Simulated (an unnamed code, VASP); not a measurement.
One calculation of Cd2SeO, two programs

The input INCAR:

```
SYSTEM = Cd2SeO
PREC     = Accurate       ! precision mode
ENCUT    = 520            ! plane-wave cutoff, eV
EDIFF    = 1E-6           ! SCF threshold, eV
ISMEAR   = -1             ! smearing method
SIGMA    = 0.02           ! smearing width, eV
LREAL    = .False.        ! projectors in reciprocal space
LASPH    = .True.         ! aspherical terms in the spheres
NELM     = 100            ! most SCF steps
ALGO     = Normal         ! electronic algorithm
ISIF     = 2              ! what is computed and relaxed
LWAVE    = .False.        ! write WAVECAR
LCHARG   = .False.        ! write CHGCAR
GGA      = PE             ! functional
NBANDS   = 26             ! bands
```

Contents of KPOINTS:

```
Automatic mesh
0
Gamma
  6 6 6
  0 0 0
```

POSCAR

```
Cd2SeO
1.0
    4.0169413262     -0.1182989221      0.0000000000
   -0.1182989221      4.0169413262      0.0000000000
    0.0000000000      0.0000000000      5.3610919832
O Cd Se
1 2 1
Direct
    0.0000000000      0.0000000000      0.0000000000
    0.0000000000      0.5000000000      0.8123140769
    0.5000000000      0.0000000000      0.1876859231
    0.5000000000      0.5000000000      0.5000000000
```

Input for the unnamed code:

```yaml
crystal:
  lattice:
    - [4.0169413262, -0.1182989221, 0.0]
    - [-0.1182989221, 4.0169413262, 0.0]
    - [0.0, 0.0, 5.3610919832]
  atoms:
    - { symbol: O, position: [0.0, 0.0, 0.0] }
    - { symbol: Cd, position: [0.0, 0.5, 0.8123140769] }
    - { symbol: Se, position: [0.5, 0.5, 0.5] }
    - { symbol: Cd, position: [0.5, 0.0, 0.1876859231] }
kpoints:
  mp_grid: { grid: [6, 6, 6] }
  band_path:
    path:
      - [0.0, 0.0, 0.0]
      - [0.0, 0.5, 0.0]
      - [0.5, 0.5, 0.0]
      - [0.0, 0.0, 0.5]
      - [0.0, 0.5, 0.5]
      - [0.5, 0.5, 0.5]
      - [0.0, 0.0, -0.074219]
      - [-0.033854, 0.033854, 0.0]
    npoints: 1
hamiltonian:
  xc: pbe
scf:
  occupations: { method: fermi_dirac, width: 0.02 }
  n_extra_bands: 5
output:
  forces: true
  stress: true
  eigenvalues: true
  write_density: true
  write_potential: true
  elf: true
  volumetric_format: npy
```

Change from the starting cell: shear_xy strain -5.9%.

Alike in both runs: task single point; functional PBE; k mesh 6 × 6 × 6; occupations fermi-dirac, width 0.02 eV; no spin polarisation.

|  | VASP | unnamed code |
| --- | --- | --- |
| version | VASP 6.6.1 | unnamed code |
| potentials or method | VASP PAW PBE potentials, release 64 (O, Cd, Se) | plane waves, PAW |
| plane-wave cutoff (eV) | 520 | 420 |
| valence electrons in the cell | 36 | 62 |

|  | VASP | unnamed code | unnamed code less VASP |
| --- | --- | --- | --- |
| pressure (GPa) | 3.0 | 2.3 | -0.62 |
| rms of the force components (eV/Å) | 0.052 | 0.040 | -0.0118 |

VASP's potentials hold 36 valence electrons a cell and the unnamed code's 62, so a difference there can come from the potentials and not from the codes.

How long it took:

|  | unnamed code | VASP |
| --- | --- | --- |
| wall time | 3 s | not given |
| run on | 4 threads | 1 core |
| processor | not recorded | Intel Xeon Platinum 8124M (Skylake/Cascade Lake) |
| launch command | `dft run input.yaml --threads 4 --pin off --max-ram 3686MiB --backend cpu --events-out ev --progress --plain --runs-dir out` | `mpirun -np 1 vasp_std > vasp.out` |

Each time is that of a single run on a shared host, so it is rough. A run may also have computed things that aren't shown. The unnamed code was a development build. These times show the scale of the cost.
